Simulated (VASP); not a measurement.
A run of VASP 6.6.1:

The input INCAR:

```
SYSTEM = BaCuSF
PREC = Accurate ; ENCUT = 520
EDIFF = 1E-6 ; ISMEAR = 0
SIGMA = 0.01 ; LREAL = .False.
LASPH = .True. ; NELM = 80
ALGO = Normal ; ISIF = 2
LWAVE = .False. ; LCHARG = .True.
GGA = CA ; LELF = .True.
LVHAR = .True. ; NBANDS = 44
```

Contents of KPOINTS:

```
regular mesh
0
Gamma
  6 6 2
  0 0 0
```

Contents of POSCAR:

```
BaCuSF
1.0
    4.1299260000      0.0000000000      0.0000000000
    0.0000000000      4.1299260000      0.0000000000
    0.0000000000      0.0000000000      9.1064660000
Ba Cu S F
2 2 2 2
Direct
    0.0000000000      0.5000000000      0.8199030000
    0.5000000000      0.0000000000      0.1800970000
    0.5000000000      0.5000000000      0.5000000000
    0.0000000000      0.0000000000      0.5000000000
    0.0000000000      0.5000000000      0.3565070000
    0.5000000000      0.0000000000      0.6434930000
    0.5072640527      0.5000000000      0.0000000000
    0.0000000000      0.0000000000      0.0000000000
```

Potentials or basis: VASP PAW LDA potentials, release 64 (Ba_sv, Cu, S, F).

The run is started by

```sh
$ cat potpaw_LDA.64/Ba_sv/POTCAR potpaw_LDA.64/Cu/POTCAR potpaw_LDA.64/S/POTCAR potpaw_LDA.64/F/POTCAR > POTCAR
$ mpirun -np 1 vasp_std > vasp.out
```

Hardware: 1 thread of Intel(R) Xeon(R) Platinum 8488C (Sapphire Rapids) (shared host).

Problem. Estimate the wall time of this run.

Solution. Wall time 3 min on 1 thread of Intel(R) Xeon(R) Platinum 8488C (Sapphire Rapids) (shared host), peak memory 0.35 GiB. Counts: scf iterations 16, k points 32.
